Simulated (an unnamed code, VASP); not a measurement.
# SnSe in VASP and in the unnamed code

INCAR

```
  PREC = Accurate
  ENCUT = 400
  EDIFF = 1E-8
  ISMEAR = -1
  SIGMA = 0.01
  LREAL = F
  LASPH = T
  NELM = 120
  ALGO = Normal
  ISIF = 2
  LWAVE = F
  LCHARG = F
  GGA = PS
  LEFG = T
  NBANDS = 17
  GGA_COMPAT = F
```

KPOINTS

```
Automatic mesh
0
Gamma
  7 7 7
```

File POSCAR:

```
SnSe
1.0
    0.0000000000      3.0100000000      3.0702000000
    3.0100000000      0.0000000000      3.0702000000
    3.0100000000      3.0100000000      0.0000000000
Sn Se
1 1
Direct
    0.0000000000      0.0000000000      0.0000000000
    0.5000000000      0.5000000000      0.5000000000
```

Input for the unnamed code:

```yaml
crystal:
  lattice:
    - [0.0, 3.01, 3.0702]
    - [3.01, 0.0, 3.0702]
    - [3.01, 3.01, 0.0]
  atoms:
    - { symbol: Sn, position: [0.0, 0.0, 0.0] }
    - { symbol: Se, position: [0.5, 0.5, 0.5] }
kpoints:
  mp_grid: { grid: [7, 7, 7] }
scf:
  occupations: { method: fermi_dirac, width: 0.01 }
hamiltonian:
  xc: pbesol
  pseudopotentials: { kind: paw }
output:
  forces: true
  stress: true
  eigenvalues: true
  efg: { contact_densities: true }
```

Change from the starting cell: zz strain of +2 %, PAW files.

Alike in both runs: task electric field gradients; functional PBEsol; k mesh 7 × 7 × 7; occupations fermi-dirac, width 0.01 eV; no spin polarisation.

|  | VASP | unnamed code |
| --- | --- | --- |
| version | VASP 6.6.1 | unnamed code |
| potentials or method | VASP PAW PBE potentials, release 64 (Sn_d, Se) | PAW with the unnamed code's default frozen-core files, scalar-relativistic |
| plane-wave cutoff (eV) | 400 | 420 |
| valence electrons in the cell | 20 | 30 |

|  | VASP | unnamed code | unnamed code less VASP |
| --- | --- | --- | --- |
| gap on the k mesh at the Fermi level (eV) | 0.67 | 0.67 | +0.003 |
| pressure (GPa) | -2.8 | -2.7 | +0.01 |
| traceless stress, the component that is largest in VASP (GPa) | -1.32 | -1.31 | +0.009 |
| size of Vzz on the site where it differs most (V/Å²) | 26.4 | 27.0 | +0.58 |

VASP's potentials were made for PBE, not for PBEsol. VASP's potentials hold 20 valence electrons a cell and the unnamed code's 30, so a difference there can come from the potentials and not from the codes.

Run times:

- unnamed code: 4.9 s of wall time on 1 thread of an Arm Neoverse V2, started by `dft run input.yaml --threads 1 --pin off --max-ram 3072MiB --backend cpu --events-out ev --progress --plain --runs-dir out`.

Each run was timed once on a host shared with other jobs, which can slow it. A time includes anything else that the run computed. The unnamed code was a development build.
